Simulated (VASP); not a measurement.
A run of VASP 6.6.1 is set up as follows.

The input POSCAR:

```
KF
1.0
    4.4850022171      0.0000000000      0.0000000000
   -2.2425011086      3.8841258561      0.0000000000
    0.0000000000      0.0000000000      5.2712956397
K F
2 2
Direct
    0.3333333333      0.6666666667     -0.0625000000
    0.6666666667      0.3333333333      0.4375000000
    0.3333333333      0.6666666667      0.4375000000
    0.6666666667      0.3333333333      0.9375000000
```

The input INCAR.step1:

```
SYSTEM = KF
ALGO = Normal
EDIFF = 1E-5
ENCUT = 520
GGA = PE
ISIF = 2
ISMEAR = 0
KPAR = 4
LASPH = .TRUE.
LCHARG = .FALSE.
LREAL = .FALSE.
LWAVE = .TRUE.
NBANDS = 24
NELM = 60
PREC = Accurate
SIGMA = 0.01
```

File INCAR.step2:

```
SYSTEM = KF
ALGO = Normal
EDIFF = 1E-6
ENCUT = 520
GGA = PE
HFSCREEN = 0.2079
ISIF = 2
ISMEAR = 0
ISTART = 1
KPAR = 4
LASPH = .TRUE.
LCHARG = .FALSE.
LHFCALC = .TRUE.
LREAL = .FALSE.
LWAVE = .FALSE.
NBANDS = 24
NELM = 60
PREC = Accurate
PRECFOCK = Normal
SIGMA = 0.01
```

Contents of KPOINTS:

```
k-points
0
G
  6 6 4
  0 0 0
```

Potentials or basis: VASP PAW PBE potentials, release 64 (K_sv, F).

Launch:

```console
$ cat potpaw_PBE.64/K_sv/POTCAR potpaw_PBE.64/F/POTCAR > POTCAR
$ cp INCAR.step1 INCAR
$ mpirun -np 4 vasp_std > vasp.out
$ cp INCAR.step2 INCAR
$ mpirun -np 4 vasp_std > vasp.out
```

(1) Estimate the band gap on the k mesh.

(2) What does it give for the pressure?

Answers

(1) 7.26 eV.

(2) 0.7 GPa.

Caveat: the structure was generated, so it needn't be the stable form of KF; the PAW data sets were made with another functional, which shifts forces and pressure a little.

Cost: the HSE06 single point behind this (4 atoms in its input) needed 90 min of wall time on 4 MPI ranks of Intel Xeon Platinum 8259CL (Skylake/Cascade Lake). The host was shared with other jobs, which can slow a run.
